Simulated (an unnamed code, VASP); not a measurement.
# AlRu in VASP and in the unnamed code

File INCAR:

```
PREC = Accurate ; ENCUT = 520
EDIFF = 1E-6 ; ISMEAR = 0
SIGMA = 0.15 ; LREAL = F
LASPH = T ; NELM = 80
ALGO = Fast ; ISIF = 2
LWAVE = F ; LCHARG = T
GGA = PS ; LELF = T
LVHAR = T ; NBANDS = 16
```

The input KPOINTS:

```
Automatic mesh
0
Gamma
  16 16 16
```

Contents of POSCAR:

```
AlRu
1.0
    3.1411800000      0.0000000000      0.0000000000
    0.0000000000      3.1411800000      0.0000000000
    0.0000000000      0.0000000000      2.8420200000
Al Ru
1 1
Direct
    0.0000000000      0.0000000000      0.0000000000
    0.5000000000      0.5000000000      0.5000000000
```

Input for the unnamed code:

```yaml
crystal:
  lattice:
    - [3.14118, 0.0, 0.0]
    - [0.0, 3.14118, 0.0]
    - [0.0, 0.0, 2.84202]
  atoms:
    - { symbol: Al, position: [0.0, 0.0, 0.0] }
    - { symbol: Ru, position: [0.5, 0.5, 0.5] }
basis:
  ecutwfc: 420
kpoints:
  mp_grid: { grid: [16, 16, 16] }
hamiltonian:
  xc: pbesol
scf:
  occupations: { method: gaussian, width: 0.15 }
output:
  forces: true
  stress: true
  eigenvalues: true
```

Change from the starting cell: strain +0.050 along x and y, -0.050 along z, atoms carried along.

Alike in both runs: task single point; functional PBEsol; k mesh 16 × 16 × 16; occupations gaussian, width 0.15 eV; no spin polarisation.

```csv
,VASP,unnamed code
version,VASP 6.6.1,unnamed code
potentials or method,"VASP PAW PBE potentials, release 64 (Al, Ru_pv)","scalar-relativistic, plane waves, PAW"
plane-wave cutoff (eV),520,420
valence electrons in the cell,17,19
```

The unnamed code gave:

* gap on the k mesh at the Fermi level (eV): none
* pressure (GPa): -10.7
* traceless stress, the component that is largest in VASP (GPa): 11.28

Estimate VASP's values.

gap on the k mesh at the Fermi level (eV): none; pressure (GPa): -10.6; traceless stress, the component that is largest in VASP (GPa): 11.31.

VASP's potentials were made for PBE, not for PBEsol. A gap of «none» marks a metal or a gap that the smearing closes. VASP's potentials hold 17 valence electrons a cell and the unnamed code's 19, so a difference there can come from the potentials and not from the codes.

How long it took:

|  | VASP | unnamed code |
| --- | --- | --- |
| wall time | not given | 9.8 s |
| run on | 1 core | 1 thread |
| processor | Intel Xeon 6975P-C (Granite Rapids) | Intel Xeon at 2.7 GHz |
| launch command | `mpirun -np 1 vasp_std > vasp.out` | `dft run input.yaml --threads 1 --pin off --max-ram 2560MiB --backend cpu --events-out ev --progress --plain --runs-dir out` |

Each run was timed once on a host shared with other jobs, which can slow it. A run may also have computed things that aren't shown. The unnamed code was a development build.
